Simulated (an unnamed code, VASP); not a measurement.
# One calculation of Al2Cu, two programs

Contents of INCAR:

```
SYSTEM = Al2Cu
PREC     = Accurate       ! precision mode
ENCUT    = 600            ! plane-wave cutoff, eV
EDIFF    = 1E-7           ! SCF threshold, eV
ISMEAR   = -1             ! smearing method
SIGMA    = 0.1            ! smearing width, eV
LREAL    = .FALSE.        ! projectors in reciprocal space
LASPH    = .TRUE.         ! aspherical terms in the spheres
NELM     = 100            ! most SCF steps
ALGO     = Normal         ! electronic algorithm
ISIF     = 3              ! what is computed and relaxed
LWAVE    = .FALSE.        ! write WAVECAR
LCHARG   = .FALSE.        ! write CHGCAR
GGA      = PE             ! functional
IBRION   = 2              ! ionic algorithm
NSW      = 80             ! ionic steps
EDIFFG   = -0.01          ! ionic threshold
```

Contents of KPOINTS:

```
regular mesh
0
G
  8 8 8
  0 0 0
```

File POSCAR:

```
Al2Cu
1.0
   -3.0335000000      3.0335000000      2.4385000000
    3.0335000000     -3.0335000000      2.4385000000
    3.0335000000      3.0335000000     -2.4385000000
Al Cu
4 2
Direct
    0.6581000000      0.1581000000      0.8162000000
    0.1581000000      0.3419000000      0.5000000000
    0.3419000000      0.8419000000      0.1838000000
    0.8419000000      0.6581000000      0.5000000000
    0.2500000000      0.2500000000      0.0000000000
    0.7500000000      0.7500000000      0.0000000000
```

Input for the unnamed code:

```yaml
crystal:
  lattice:
    - [-3.0335, 3.0335, 2.4385]
    - [3.0335, -3.0335, 2.4385]
    - [3.0335, 3.0335, -2.4385]
  atoms:
    - { symbol: Al, position: [0.6581, 0.1581, 0.8162] }
    - { symbol: Al, position: [0.1581, 0.3419, 0.5] }
    - { symbol: Al, position: [0.3419, 0.8419, 0.1838] }
    - { symbol: Al, position: [0.8419, 0.6581, 0.5] }
    - { symbol: Cu, position: [0.25, 0.25, 0.0] }
    - { symbol: Cu, position: [0.75, 0.75, 0.0] }
  symmetry: { tolerance: 0.0003 }
hamiltonian:
  xc: pbe
  pseudopotentials: { kind: paw, paw: { folder: soft_1 } }
basis:
  ecutwfc: 420
magnetization:
  spin_polarized: false
scf:
  occupations: { method: fermi_dirac, width: 0.1 }
kpoints:
  mp_grid: { grid: [8, 8, 8], shift: [0, 0, 0] }
output:
  forces: true
  stress: true
  eigenvalues: true
relax:
  max_steps: 60
  cell: {}
```

Alike in both runs: task relaxation of cell and atoms; functional PBE; k mesh 8 × 8 × 8; occupations fermi-dirac, width 0.1 eV; no spin polarisation.

|  | VASP | unnamed code |
| --- | --- | --- |
| version | VASP 6.6.1 | unnamed code |
| potentials or method | VASP PAW PBE potentials, release 64 (Al, Cu) | PAW plane waves |
| plane-wave cutoff (eV) | 600 | 420 |
| valence electrons in the cell | 34 | 50 |

```csv
,VASP,unnamed code,unnamed code less VASP
"gap on the k mesh at the Fermi level, each at its own relaxed structure (eV)",none,none,-
relaxed volume (Å³/atom),14.95,14.91,-0.042
relaxed length of the cell vector where the two differ most in proportion (Å),4.937,4.932,-0.0045
```

A gap of «none» marks a metal or a gap that the smearing closes. VASP's potentials hold 34 valence electrons a cell and the unnamed code's 50, so a difference there can come from the potentials and not from the codes.

How long it took:

|  | unnamed code | VASP |
| --- | --- | --- |
| wall time | 14 s | not given |
| run on | 2 threads | 1 core |
| processor | Intel Xeon Platinum 8488C (Sapphire Rapids) | Intel Xeon Platinum 8559C (Emerald Rapids) |
| launch command | `dft run input.yaml --threads 2 --pin off --max-ram 5632MiB --backend cpu --events-out ev --progress --plain --runs-dir out` | `mpirun -np 1 vasp_std > vasp.out` |

Each time is that of a single run on a shared host, so it is rough. The unnamed code's time covers its whole relaxation, of 4 steps. The unnamed code was a development build.
